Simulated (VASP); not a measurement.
The system is PbS2.

```
CELL_PARAMETERS angstrom
0.00000 3.39102 3.39102
3.39102 0.00000 3.39102
3.39102 3.39102 0.00000
ATOMIC_POSITIONS crystal
Pb 0.00000 0.00000 0.00000
S 0.25000 0.25000 0.25000
S 0.75000 0.75000 0.75000
```

Base run:

| Quantity | Value |
| --- | --- |
| Program | VASP 6.6.1 |
| Functional | PBE |
| Potentials or basis | VASP PAW PBE potentials, release 64 (Pb_d, S) |
| Cutoff | 500 eV |
| k mesh | 10 × 10 × 10 |
| Occupations | gaussian, width 0.05 eV |
| Spin | no spin polarisation |

Its results: band gap on the k mesh zero (bands 13 and 14 overlap by 1.26 eV); pressure 0.0 GPa.

Question: The run is repeated on the same cell with these changes: functional from PBE to LDA; potentials or basis from VASP PAW PBE potentials, release 64 (Pb_d, S) to VASP PAW LDA potentials, release 64 (Pb_d, S). What comes out?

Answer: Band gap on the k mesh zero (bands 13 and 14 overlap by 1.30 eV); pressure -4.3 GPa.

Caveats: spin-orbit coupling is left out, which moves the levels of the heavy elements; the cell stands under tension (at least some runs).

Wall times with 3 atoms in the input: LDA single point, 87 s; PBE single point, 1.9 min. They ran on one MPI rank of Intel Xeon 8259CL. Launch command: `mpirun -np 1 vasp_std > vasp.out`. The times give a sense of scale, and aren't a controlled comparison. The hosts were shared with other jobs.
